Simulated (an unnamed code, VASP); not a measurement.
# SnTe: VASP beside the unnamed code

File INCAR:

```
PREC = Accurate ; ENCUT = 500
EDIFF = 1E-6 ; ISMEAR = -1
SIGMA = 0.01 ; LREAL = F
LASPH = T ; NELM = 200
ALGO = Normal ; ISIF = 2
LWAVE = F ; LCHARG = T
MAGMOM = 0 0 0 0 0 0 ; LORBIT = 11
LSORBIT = T ; GGA_COMPAT = F
LORBMOM = T ; GGA = PS
LVHAR = T ; NBANDS = 32
```

Contents of KPOINTS:

```
regular mesh
0
Gamma
  10 10 10
```

Contents of POSCAR:

```
SnTe
1.0
    3.1442354006      3.1442354006      0.0000000000
   -3.1442354006      3.1442354006      0.0000000000
    0.0000000000      3.1442354006      3.1442354006
Sn Te
1 1
Direct
    0.0000000000      0.0000000000      0.0000000000
    0.5000000000      0.5000000000      0.0000000000
```

Input for the unnamed code:

```yaml
crystal:
  lattice:
    - [3.1442354006, 3.1442354006, 0.0]
    - [-3.1442354006, 3.1442354006, 0.0]
    - [0.0, 3.1442354006, 3.1442354006]
  atoms:
    - { symbol: Sn, position: [0.0, 0.0, 0.0] }
    - { symbol: Te, position: [0.5, 0.5, 0.0] }
kpoints:
  mp_grid: { grid: [10, 10, 10] }
scf:
  occupations: { method: fermi_dirac, width: 0.01 }
  convergence: { dr2_threshold: 1.0e-10 }
hamiltonian:
  xc: pbesol
  pseudopotentials: { kind: all_electron, lapw: { basis_error: 0.0005 } }
magnetization:
  noncollinear: true
  spin_orbit: true
output:
  forces: true
  stress: true
  eigenstates:
    kpoints:
      - [0.0, 0.0, 0.0]
      - [0.5, 0.0, 0.0]
      - [0.0, 0.5, 0.5]
      - [0.0, -0.5, 0.0]
      - [0.5, 0.0, 0.5]
      - [-0.5, -0.5, -0.5]
      - [-0.5, 0.5, 0.0]
      - [0.0, 0.0, -0.5]
  eigenvalues: true
```

Change from the starting cell: unstrained.

Alike in both runs: task single point; functional PBEsol; k mesh 10 × 10 × 10; occupations fermi-dirac, width 0.01 eV; non-collinear spin, spin-orbit coupling.

|  | VASP | unnamed code |
| --- | --- | --- |
| version | VASP 6.6.1 | unnamed code |
| potentials or method | VASP PAW PBE potentials, release 64 (Sn_d, Te), cutoff 500 eV | all-electron LAPW |

```tsv
	VASP	unnamed code	unnamed code less VASP
pressure (GPa)	0.0	0.0	-0.04
```

VASP's potentials were made for PBE, not for PBEsol. The unnamed code ran all-electron here, and VASP with PAW potentials.

Cost of the runs:

- unnamed code: 62 s of wall time on 1 thread of an Intel Xeon 6975P-C (Granite Rapids), started by `dft run input.yaml --threads 1 --pin off --max-ram 3072MiB --backend cpu --events-out ev --progress --plain --runs-dir out`.

Each run was timed once on a shared host, so it is rough. A time includes anything else that the run computed. The unnamed code was a development build.
